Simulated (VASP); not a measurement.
# AgCl in VASP: notebook, part 2 of 2

VASP 6.6.1.

## Step 3: Single point, PBE, collinear spin

This run uses another cell than the first one.

The input, INCAR:

```
PREC = Accurate ; ENCUT = 520
EDIFF = 1E-6 ; ISMEAR = 0
SIGMA = 0.05 ; LREAL = F
LASPH = T ; NELM = 150
ALGO = Normal ; ISIF = 2
LWAVE = F ; LCHARG = T
ISPIN = 2 ; MAGMOM = 0.5 0.5
LORBIT = 11 ; LMAXMIX = 4
GGA = PE ; LELF = T
LVHAR = T ; NBANDS = 20
```

The input, KPOINTS:

```
regular mesh
0
Gamma
  1 1 24
```

The input, POSCAR:

```
AgCl
1.0
   11.3000000000      0.0000000000      0.0000000000
    0.0000000000      9.3000000000      0.0000000000
    0.0000000000      0.0000000000      4.6354579504
Ag Cl
1 1
Direct
    0.4804257449      0.5000000000      0.0000000000
    0.5195742551      0.5000000000      0.5000000000
```

Potentials or basis: VASP PAW PBE potentials, release 64 (Ag, Cl).

Run with:

```
> cat potpaw_PBE.64/Ag/POTCAR potpaw_PBE.64/Cl/POTCAR > POTCAR
> mpirun -np 1 vasp_std > vasp.out
```

OUTCAR:

```text
PREC = Accurate
   ENCUT = 520
   EDIFF = 1E-6
   ISMEAR = 0
   LREAL = F
   LASPH = T
   NELM = 150
   ISIF = 2
   ISPIN = 2
   LORBIT = 11
   GGA = PE

 ion  position               nearest neighbor table
   1  0.480  0.500  0.000-   2 2.36   2 2.36
   2  0.520  0.500  0.500-   1 2.36   1 2.36

  LATTYP: Found a simple orthorhombic cell.
 ALAT       =     4.6354579504
 B/A-ratio  =     2.0062742666
 C/A-ratio  =     2.4377310982

  Lattice vectors:

 A1 = (   0.0000000000,   0.0000000000,  -4.6354579504)
 A2 = (   0.0000000000,   9.3000000000,   0.0000000000)
 A3 = (  11.3000000000,   0.0000000000,   0.0000000000)

Analysis of symmetry for initial positions (statically):
=====================================================================
 Subroutine PRICEL returns:
 Original cell was already a primitive cell.

 Routine SETGRP: Setting up the symmetry group for a
 simple orthorhombic supercell.

 Subroutine GETGRP returns: Found  4 space group operations
 (whereof  4 operations were pure point group operations)
 out of a pool of  8 trial point group operations.

The static configuration has the point symmetry C_2v.

Analysis of symmetry for dynamics (positions and initial velocities):
=====================================================================
 Subroutine PRICEL returns:
 Original cell was already a primitive cell.

 Routine SETGRP: Setting up the symmetry group for a
 simple orthorhombic supercell.

 Subroutine GETGRP returns: Found  4 space group operations
 (whereof  4 operations were pure point group operations)
 out of a pool of  8 trial point group operations.

The dynamic configuration has the point symmetry C_2v.

Analysis of structural, dynamic, and magnetic symmetry:
[... 135 lines left out ...]
   NGX = 43   NGY = 35   NGZ = 17

 number of electron      18.0000000 magnetization       0.0000097

 number of electron      18.0000000 magnetization      -0.0000167

 Free energy of the ion-electron system (eV)
  ---------------------------------------------------
  ext. energy  EPLUGINS =         0.00000000
  ---------------------------------------------------
  free energy    TOTEN  =        -5.02944787 eV

  energy without entropy =       -5.02944787  energy(sigma->0) =       -5.02944787

 E-fermi :  -5.4666     XC(G=0):  -1.6674

 val. band max:       -5.7224055277   @ k =   0.0000   0.0000   0.5000
 cond. band min:      -2.6066702957   @ k =   0.0000   0.0000   0.0000
 fundamental gap:      3.1157352320
 Fermi energy:        -5.4665611014

 spin component 1

 k-point     1 :       0.0000    0.0000    0.0000
  band No.  band energies     occupation
      1     -19.3673      1.00000
      2      -8.9120      1.00000
      3      -8.0716      1.00000
      4      -7.6164      1.00000
      5      -7.5116      1.00000
      6      -7.3882      1.00000
[... 275 lines left out ...]
      6      -7.3901      1.00000
[... 12 lines left out ...]
     19       3.4910      0.00000
     20       3.8876      0.00000
 Fermi energy:        -5.4665611014

 spin component 2

 k-point     1 :       0.0000    0.0000    0.0000
  band No.  band energies     occupation
      1     -19.3673      1.00000
      2      -8.9120      1.00000
      3      -8.0716      1.00000
      4      -7.6164      1.00000
      5      -7.5116      1.00000
      6      -7.3882      1.00000
[... 288 lines left out ...]
     19       3.5333      0.00000
     20       3.8919      0.00000

------------------------ aborting loop because EDIFF is reached ----------------------------------------

  FORCE on cell =-STRESS in cart. coord.  units (eV):
  Direction    XX          YY          ZZ          XY          YZ          ZX
  --------------------------------------------------------------------------------------
  -------------------------------------------------------------------------------------
  Total       -0.0262055     -0.0191616     -0.0846796      0.0000000      0.0000000      0.0000000
  in kB       -0.0861884     -0.0630214     -0.2785066      0.0000000      0.0000000      0.0000000
  external PRESSURE =      -0.1425721 kB  Pullay stress =       0.0000000 kB

 VOLUME and BASIS-vectors are now :
 -----------------------------------------------------------------------------
  energy-cutoff  :      520.00
  volume of cell :      487.14
      direct lattice vectors                 reciprocal lattice vectors
    11.300000000  0.000000000  0.000000000     0.088495575  0.000000000  0.000000000
     0.000000000  9.300000000  0.000000000     0.000000000  0.107526882  0.000000000
     0.000000000  0.000000000  4.635457950     0.000000000  0.000000000  0.215728416

 POSITION                                       TOTAL-FORCE (eV/Angst)
 -----------------------------------------------------------------------------------
      5.42881      4.65000      0.00000         0.005577      0.000000      0.000000
      5.87119      4.65000      2.31773        -0.005577      0.000000      0.000000
 -----------------------------------------------------------------------------------
    total drift:                               -0.000660     -0.000000     -0.000001

  FREE ENERGIE OF THE ION-ELECTRON SYSTEM (eV)
  ---------------------------------------------------
  free  energy   TOTEN  =        -5.0294478660 eV

  energy  without entropy=       -5.0294478660  energy(sigma->0) =       -5.02944787

 total charge

# of ion       s       p       d       tot
------------------------------------------
    1        0.302   0.164   9.309   9.775
    2        1.584   3.519   0.000   5.102
--------------------------------------------------
tot          1.886   3.682   9.309  14.877

 magnetization (x)

# of ion       s       p       d       tot
------------------------------------------
    1       -0.000  -0.000   0.000   0.000
    2        0.000   0.000   0.000   0.000
--------------------------------------------------
tot         -0.000   0.000   0.000   0.000
```

Wall time 6 min (1 thread of Oxide Virtual Turin-like, shared host); peak memory 0.7 GiB.

What came out:

| Item | Value |
| --- | --- |
| Free energy | -5.0294 eV |
| Largest force | 0.006 eV/Å |
| Band gap on the k mesh | 3.12 eV (least direct gap 3.76 eV) |
| Net moment | 0.00 μB per cell |
| Valence electrons inside the program's atomic spheres | Ag 9.78; Cl 5.10 |

Forces in eV/Å, atoms in the order of the input:
```
Ag   0.006  0.000  0.000
Cl  -0.006  0.000  0.000
```
